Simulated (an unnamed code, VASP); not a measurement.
Two plane-wave programs on Al3Cu

```xyz
4
Lattice="3.8549 0.0000 0.0000 0.0000 3.8549 0.0000 0.0000 0.0000 3.8549" Properties=species:S:1:pos:R:3 pbc="T T T"
Al    0.0000    1.9274    1.9274
Al    1.9274    0.0000    1.9274
Al    1.9274    1.9274    0.0000
Cu    0.0000    0.0000    0.0000
```

Alike in both runs: task single point; functional LDA; k mesh 10 × 10 × 10; occupations gaussian, width 0.15 eV; no spin polarisation.

```csv
,VASP,unnamed code
version,VASP 6.6.1,unnamed code
potentials or method,"VASP PAW LDA potentials, release 64 (Al, Cu), cutoff 520 eV","scalar-relativistic, plane waves, PAW"
valence electrons in the cell,20,28
```

```csv
,VASP,unnamed code,unnamed code less VASP
gap on the k mesh at the Fermi level (eV),none,none,-
pressure (GPa),0.2,0.0,-0.21
```

LDA's correlation is that of Perdew and Zunger in VASP and of Perdew and Wang (1992) in the unnamed code. A gap of «none» marks a metal or a gap that the smearing closes. VASP's potentials hold 20 valence electrons a cell and the unnamed code's 28, so a difference there can come from the potentials and not from the codes.

How long it took:

- unnamed code: 6.5 s of wall time on 2 threads of an Arm Neoverse N1, started by `dft run input.yaml --threads 2 --pin off --max-ram 4096MiB --backend cpu --events-out ev --progress --plain --runs-dir out`.

Each time is that of a single run on a shared host, so it is rough. A run may also have computed things that aren't shown. The unnamed code was a development build. These times show the scale of the cost.
